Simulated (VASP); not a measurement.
# Yb (I4/mmm) in VASP: electric field gradients with PBEsol

Aim: the electric field gradients of Yb with PBEsol.

All numbers are computed with VASP 6.6.1; they aren't measurements. Logs are shortened: lines on timing, memory, paths and dates and some standing lists are left out, and cuts for length are marked.

**1. The cell of the first run**

The structure is tetragonal, space group I4/mmm (No. 139). The conventional cell has a = 3.969 Å, b = 3.969 Å, c = 5.449 Å, α = 90.00°, β = 90.00°, γ = 90.00°. Yb (site symmetry 4/mmm) has 12 Yb at 3.91 to 3.97 Å within 5.1 Å.

**2. Electric field gradients, PBEsol (x and y stretched by +3 %, z held)**

File INCAR:

```
SYSTEM = Yb
ALGO     = Normal         ! electronic algorithm
EDIFF    = 1E-8           ! SCF threshold, eV
ENCUT    = 520            ! plane-wave cutoff, eV
GGA      = PS             ! functional
ISIF     = 2              ! what is computed and relaxed
ISMEAR   = -1             ! smearing method
LASPH    = .True.         ! aspherical terms in the spheres
LCHARG   = .False.        ! write CHGCAR
LEFG     = .True.       
LREAL    = .False.        ! projectors in reciprocal space
LWAVE    = .False.        ! write WAVECAR
NBANDS   = 18             ! bands
NELM     = 80             ! most SCF steps
PREC     = Accurate       ! precision mode
SIGMA    = 0.03           ! smearing width, eV
```

File KPOINTS:

```
k-points
0
Gamma
  12 12 12
  0 0 0
```

File POSCAR:

```
Yb
1.0
    0.0000000000      2.8063637500      2.7246250000
    2.8063637500      0.0000000000      2.7246250000
    2.8063637500      2.8063637500      0.0000000000
Yb
1
Direct
    0.0000000000      0.0000000000      0.0000000000
```

Potentials or basis: VASP PAW PBE potentials, release 64 (Yb).

Started as:

```bash
$ cat potpaw_PBE.64/Yb/POTCAR > POTCAR
$ mpirun -np 1 vasp_std > vasp.out
```

OUTCAR:

```text
SYSTEM = Yb
   EDIFF = 1E-8
   ENCUT = 520
   GGA = PS
   ISIF = 2
   ISMEAR = -1
   LASPH = .True.
   LREAL = .False.
   NELM = 80
   PREC = Accurate

 ion  position               nearest neighbor table
   1  0.000  0.000  0.000-

  LATTYP: Found a body centered tetragonal cell.
 ALAT       =     3.9687976762
 C/A-ratio  =     1.3730228761

  Lattice vectors:

 A1 = (   0.0000000000,  -2.8063637500,  -2.7246250000)
 A2 = (   0.0000000000,   2.8063637500,  -2.7246250000)
 A3 = (   2.8063637500,   0.0000000000,   2.7246250000)

Analysis of symmetry for initial positions (statically):
=====================================================================
 Subroutine PRICEL returns:
 Original cell was already a primitive cell.

 Routine SETGRP: Setting up the symmetry group for a
 body centered tetragonal supercell.

 Subroutine GETGRP returns: Found 16 space group operations
 (whereof 16 operations were pure point group operations)
 out of a pool of 16 trial point group operations.

The static configuration has the point symmetry D_4h.

Analysis of symmetry for dynamics (positions and initial velocities):
=====================================================================
 Subroutine PRICEL returns:
 Original cell was already a primitive cell.

 Routine SETGRP: Setting up the symmetry group for a
 body centered tetragonal supercell.

 Subroutine GETGRP returns: Found 16 space group operations
 (whereof 16 operations were pure point group operations)
 out of a pool of 16 trial point group operations.

The dynamic configuration has the point symmetry D_4h.

 Subroutine INISYM returns: Found 16 space group operations
 (whereof 16 operations are pure point group operations),
 and found     1 'primitive' translations

----------------------------------------------------------------------------------------

                                     Primitive cell

  volume of cell :      42.9165

  direct lattice vectors                    reciprocal lattice vectors
     0.000000000  2.806363750  2.724625000    -0.178166497  0.178166497  0.183511492
     2.806363750  0.000000000  2.724625000     0.178166497 -0.178166497  0.183511492
     2.806363750  2.806363750  0.000000000     0.178166497  0.178166497 -0.183511492

  length of vectors
     3.911426707  3.911426707  3.968797676     0.311709912  0.311709912  0.311709912

  position of ions in fractional coordinates (direct lattice)
     0.000000000  0.000000000  0.000000000

  ion indices of the primitive-cell ions
   primitive index   ion index
                 1           1

----------------------------------------------------------------------------------------

 KPOINTS: k-points

Automatic generation of k-mesh.
 Grid dimensions read from file:
 generate k-points for:   12   12   12

 Generating k-lattice:

  Cartesian coordinates                     Fractional coordinates (reciprocal lattice)
    -0.014847208  0.014847208  0.015292624     0.083333333  0.000000000  0.000000000
     0.014847208 -0.014847208  0.015292624     0.000000000  0.083333333  0.000000000
     0.014847208  0.014847208 -0.015292624     0.000000000  0.000000000  0.083333333

  Length of vectors
     0.025975826  0.025975826  0.025975826

  Shift w.r.t. Gamma in fractional coordinates (k-lattice)
     0.000000000  0.000000000  0.000000000

 Subroutine IBZKPT returns following result:
 ===========================================

 Found    163 irreducible k-points:

 Following reciprocal coordinates:
            Coordinates               Weight
  0.000000  0.000000  0.000000      1.000000
  0.083333  0.000000  0.000000      8.000000
  0.166667  0.000000  0.000000      8.000000
  0.250000  0.000000  0.000000      8.000000
  0.333333  0.000000  0.000000      8.000000
  0.416667 -0.000000  0.000000      8.000000
[... 16 lines left out ...]
  0.500000  0.166667  0.000000      8.000000
 -0.416667  0.166667  0.000000      8.000000
 [... further k-points ...]
   k-points           NKPTS =    163   k-points in BZ     NKDIM =    163   number of bands    NBANDS=     18
   number of dos      NEDOS =    301   number of ions     NIONS =      1
   total plane-waves  NPLWV =  27000
   dimension x,y,z NGX =    30 NGY =   30 NGZ =   30
   dimension x,y,z NGXF=    60 NGYF=   60 NGZF=   60
   ions per type =               1
   NGX,Y,Z   is equivalent  to a cutoff of  12.75, 12.75, 12.57 a.u.
   NGXF,Y,Z  is equivalent  to a cutoff of  25.50, 25.50, 25.13 a.u.
 SYSTEM =  Yb
   PREC   = accura    normal or accurate (medium, high low for compatibility)
   ISTART =      0    job   : 0-new  1-cont  2-samecut
   ICHARG =      2    charge: 1-file 2-atom 10-const
   ISPIN  =      1    spin polarized calculation?
   LNONCOLLINEAR =      F non collinear calculations
   LSORBIT =      F    spin-orbit coupling
   LASPH  =      T    aspherical Exc in radial PAW
   ENCUT  =  520.0 eV  38.22 Ry    6.18 a.u.   7.27  7.27  7.38*2*pi/ulx,y,z
   NELM   =     80;   NELMIN=  2; NELMDL= -5     # of ELM steps
   EDIFF  = 0.1E-07   stopping-criterion for ELM
   LREAL  =      F    real-space projection
   EDIFFG = 0.1E-06   stopping-criterion for IOM
   NSW    =      0    number of steps for IOM
   IBRION =     -1    ionic relax: 0-MD 1-quasi-New 2-CG
   NFREE  =      0    steps in history (QN), initial steepest desc. (CG)
   ISIF   =      2    stress and relaxation
   ISYM   =      2    0-nonsym 1-usesym 2-fastsym
   POTIM  = 0.5000    time-step for ionic-motion
   TEBEG  =    0.0;   TEEND  =   0.0 temperature during run
   PSTRESS=    0.0 pullay stress
   NELECT =      24.0000    total number of electrons
   NUPDOWN=      -1.0000    fix difference up-down
   EMIN   =  10.00;   EMAX   =-10.00  energy-range for DOS
   EFERMI =   0.00;   METHOD = LEGACY
   ISMEAR =    -1;   SIGMA  =   0.03  broadening in eV -4-tet -1-fermi 0-gaus
   EFERMI_NEDOS =   21; number of points for ismear=-14 and -15
   IALGO  =     38    algorithm
   IMIX   =      4    mixing-type and parameters
     AMIX     =   0.40;   BMIX     =  1.00
     AMIX_MAG =   1.60;   BMIX_MAG =  1.00
  volume/ion in A,a.u.               =      42.92       289.62
  Fermi-wavevector in a.u.,A,eV,Ry     =   1.348767  2.548801 24.751354  1.819173
  Thomas-Fermi vector in A             =   2.476409
   LORBIT       =      0    0 simple, 1 ext, 2 COOP (PROOUT), +10 PAW based schemes
   GGA     = PS    functional components
   LHFCALC =     F    Hartree Fock is set to
   AEXX    =    0.0000 exact exchange contribution
   IVDW    =     0    specifies the selected vdW correction
   LEPSILON=     F    determine dielectric tensor
   LRPA    =     F    only Hartree local field effects (RPA)
 non-spin polarized calculation
  energy-cutoff  :      520.00
  volume of cell :       42.92
 maximum number of plane-waves:      1187
 NGX is ok and might be reduce to    30

 number of electron      24.0000012 magnetization

 Free energy of the ion-electron system (eV)
  ---------------------------------------------------
  ext. energy  EPLUGINS =         0.00000000
  ---------------------------------------------------
  free energy    TOTEN  =        -3.76469755 eV

  energy without entropy =       -3.76039663  energy(sigma->0) =       -3.76254709

 E-fermi :   0.9377     XC(G=0):  -8.8040

 val. band max:        0.9355974882   @ k =  -0.3333   0.4167   0.1667
 cond. band min:       0.9430479288   @ k =  -0.4167   0.0000   0.2500
 fundamental gap:      0.0074504406
 Fermi energy:         0.9376936820

 k-point     1 :       0.0000    0.0000    0.0000
  band No.  band energies     occupation
      1     -50.9190      2.00000
      2     -23.1914      2.00000
      3     -23.1914      2.00000
      4     -23.1902      2.00000
      5      -3.8415      2.00000
      6       0.5461      2.00000
[... 10 lines left out ...]
     17       5.5200      0.00000
     18       9.7060      0.00000

 k-point     2 :       0.0833    0.0000    0.0000
  band No.  band energies     occupation
      1     -50.9185      2.00000
      2     -23.2036      2.00000
      3     -23.1934      2.00000
      4     -23.1921      2.00000
      5      -3.7061      2.00000
      6       0.5477      2.00000
[... 10 lines left out ...]
     17       5.4312      0.00000
     18      10.0327      0.00000

 k-point     3 :       0.1667    0.0000    0.0000
  band No.  band energies     occupation
      1     -50.9172      2.00000
      2     -23.2377      2.00000
      3     -23.1990      2.00000
      4     -23.1961      2.00000
      5      -3.3117      2.00000
      6       0.5526      1.99999
[... 10 lines left out ...]
     17       5.2902      0.00000
     18       9.9672      0.00000

 k-point     4 :       0.2500    0.0000    0.0000
  band No.  band energies     occupation
      1     -50.9155      2.00000
      2     -23.2838      2.00000
      3     -23.2065      2.00000
      4     -23.2016      2.00000
      5      -2.6958      2.00000
      6       0.5604      1.99999
[... 10 lines left out ...]
     17       5.3915      0.00000
     18       8.9597      0.00000

 k-point     5 :       0.3333    0.0000    0.0000
  band No.  band energies     occupation
      1     -50.9138      2.00000
      2     -23.3294      2.00000
      3     -23.2140      2.00000
      4     -23.2071      2.00000
      5      -1.9316      2.00000
      6       0.5688      1.99999
[... 10 lines left out ...]
     17       5.8290      0.00000
     18       8.0634      0.00000

 k-point     6 :       0.4167   -0.0000    0.0000
  band No.  band energies     occupation
      1     -50.9125      2.00000
      2     -23.3625      2.00000
      3     -23.2195      2.00000
      4     -23.2111      2.00000
      5      -1.1653      2.00000
      6       0.5734      1.99999
[... 307 lines left out ...]
 k-point    21 :       0.3333    0.1667    0.0000
  band No.  band energies     occupation
      1     -50.9135      2.00000
      2     -23.3061      2.00000
      3     -23.2270      2.00000
      4     -23.2230      2.00000
      5      -1.9729      2.00000
      6       0.5717      1.99999
[... 10 lines left out ...]
     17       6.1246      0.00000
     18       8.9087      0.00000

 k-point    22 :       0.4167    0.1667    0.0000
  band No.  band energies     occupation
      1     -50.9121      2.00000
      2     -23.3392      2.00000
      3     -23.2320      2.00000
      4     -23.2320      2.00000
      5      -1.1906      2.00000
      6       0.5805      1.99999
[... 10 lines left out ...]
     17       6.6110      0.00000
     18       7.6457      0.00000

 k-point    23 :       0.5000    0.1667    0.0000
  band No.  band energies     occupation
      1     -50.9113      2.00000
      2     -23.3578      2.00000
      3     -23.2409      2.00000
      4     -23.2327      2.00000
      5      -0.4627      2.00000
      6       0.5781      1.99999
[... 10 lines left out ...]
     17       6.7638      0.00000
     18       7.0020      0.00000

 k-point    24 :      -0.4167    0.1667    0.0000
  band No.  band energies     occupation
      1     -50.9113      2.00000
      2     -23.3573      2.00000
      3     -23.2471      2.00000
      4     -23.2289      2.00000
      5      -0.3469      2.00000
      6       0.5692      1.99999
[... 10 lines left out ...]
     17       6.3216      0.00000
     18       7.2900      0.00000

 [... further k-points ...]

------------------------ aborting loop because EDIFF is reached ----------------------------------------

  FORCE on cell =-STRESS in cart. coord.  units (eV):
  Direction    XX          YY          ZZ          XY          YZ          ZX
  --------------------------------------------------------------------------------------
  -------------------------------------------------------------------------------------
  Total       -1.0706019     -1.0706019     -1.0188063      0.0000000      0.0000000      0.0000000
  in kB      -39.9681403    -39.9681403    -38.0344843      0.0000000      0.0000000      0.0000000
  external PRESSURE =     -39.3235883 kB  Pullay stress =       0.0000000 kB

 VOLUME and BASIS-vectors are now :
 -----------------------------------------------------------------------------
  energy-cutoff  :      520.00
  volume of cell :       42.92
      direct lattice vectors                 reciprocal lattice vectors
     0.000000000  2.806363750  2.724625000    -0.178166497  0.178166497  0.183511492
     2.806363750  0.000000000  2.724625000     0.178166497 -0.178166497  0.183511492
     2.806363750  2.806363750  0.000000000     0.178166497  0.178166497 -0.183511492

 POSITION                                       TOTAL-FORCE (eV/Angst)
 -----------------------------------------------------------------------------------
      0.00000      0.00000      0.00000        -0.000000     -0.000000      0.000000
 -----------------------------------------------------------------------------------
    total drift:                               -0.000000     -0.000000     -0.000000

  FREE ENERGIE OF THE ION-ELECTRON SYSTEM (eV)
  ---------------------------------------------------
  free  energy   TOTEN  =        -3.7646975516 eV

  energy  without entropy=       -3.7603966261  energy(sigma->0) =       -3.76254709

 Electric field gradients (V/A^2)
---------------------------------------------------------------------
 ion       V_xx      V_yy      V_zz      V_xy      V_xz      V_yz
---------------------------------------------------------------------
   1      -1.062    -1.062     2.124     0.001     0.004     0.004
---------------------------------------------------------------------

 Electric field gradients after diagonalization (V/A^2)
 (convention: |V_zz| > |V_xx| > |V_yy|)
----------------------------------------------------------------------
 ion       V_xx      V_yy      V_zz     asymmetry (V_yy - V_xx)/ V_zz
----------------------------------------------------------------------
   1      -1.063    -1.061     2.124       0.001
----------------------------------------------------------------------

           NMR quadrupolar parameters

 Cq : quadrupolar parameter    Cq=e*Q*V_zz/h
 eta: asymmetry parameters     (V_yy - V_xx)/ V_zz
 Q  : nuclear electric quadrupole moment in mb (millibarn)
----------------------------------------------------------------------
 ion       Cq(MHz)       eta       Q (mb)
----------------------------------------------------------------------
   1       0.005       0.001       1.000
----------------------------------------------------------------------
```

Wall time 8.7 min (1 thread of Oxide Virtual Turin-like, shared host); peak memory 0.25 GiB.

What came out:

| Property | Result |
| --- | --- |
| Free energy | -3.7647 eV |
| Pressure | -3.9 GPa |
| Band gap on the k mesh | zero (bands 12 and 13 overlap by 0.12 eV) |
| Largest electric field gradient by atom | Yb +2.1 V/Å² |

Stress tensor (GPa, compression positive):
```
-4.00  0.00  0.00
 0.00 -4.00  0.00
 0.00  0.00 -3.80
```

Electric field gradients, principal values (V/Å²):
| atom | least | middle | greatest (by size) |
| --- | --- | --- | --- |
| 1 Yb | -1.061 | -1.063 | 2.124 |

Caveat: the cell differs from its parent crystal (x and y stretched by +3 %, z held); the cell stands under tension; without QUAD_EFG the Cq values of the log hold for a quadrupole moment of 1 mb, not for the nuclei; the PAW data sets were made with another functional, which shifts forces and pressure a little; spin-orbit coupling is left out, which moves the levels of the heavy elements. Spin polarisation is off, so any magnetic state and its effect on volume and gap are missing.
